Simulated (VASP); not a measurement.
Runs of VASP 6.6.1 on Mn. The structure is that of space group P6_3/mmc (No. 194), or close to it. The cells are those of the table. This isn't the form of Mn at room conditions, which is a 58-atom cubic cell.

```tsv
cell	gap on the mesh (eV)	pressure (GPa)
a = 2.427, b = 2.427, c = 3.923 Å, angles 90.0, 90.0, 120.0°, 2 atoms	none	26.8
a = 2.462, b = 2.462, c = 3.979 Å, angles 90.0, 90.0, 120.0°, 2 atoms	none	11.9
a = 2.392, b = 2.392, c = 3.865 Å, angles 90.0, 90.0, 120.0°, 2 atoms	none	(a)
a = 2.496, b = 2.496, c = 4.033 Å, angles 90.0, 90.0, 120.0°, 2 atoms	none	0.0
```

Alike in all rows: task single point; level revPBE; potentials or basis VASP PAW PBE potentials, release 64 (Mn_pv); no spin polarisation; k mesh 16 × 16 × 9; cutoff (eV) 520; smearing fermi-dirac 0.1 eV.

**Question.** Estimate the missing entries.

**Answer.** (a) 45.3.

Caveats: the PAW data sets were made with another functional, which shifts forces and pressure a little; the run has no spin polarisation; the cell stands under pressure (at least some runs).

A gap of «none» marks levels without a gap at the run's occupations.

Timing: 4 timed runs behind this (revPBE single point; inputs of 2 atoms) took 4.1 to 5.1 min of wall time each, on one MPI rank of Intel Xeon 8259CL. Launch command: `mpirun -np 1 vasp_std > vasp.out`. The hosts were shared, so the times are rough.
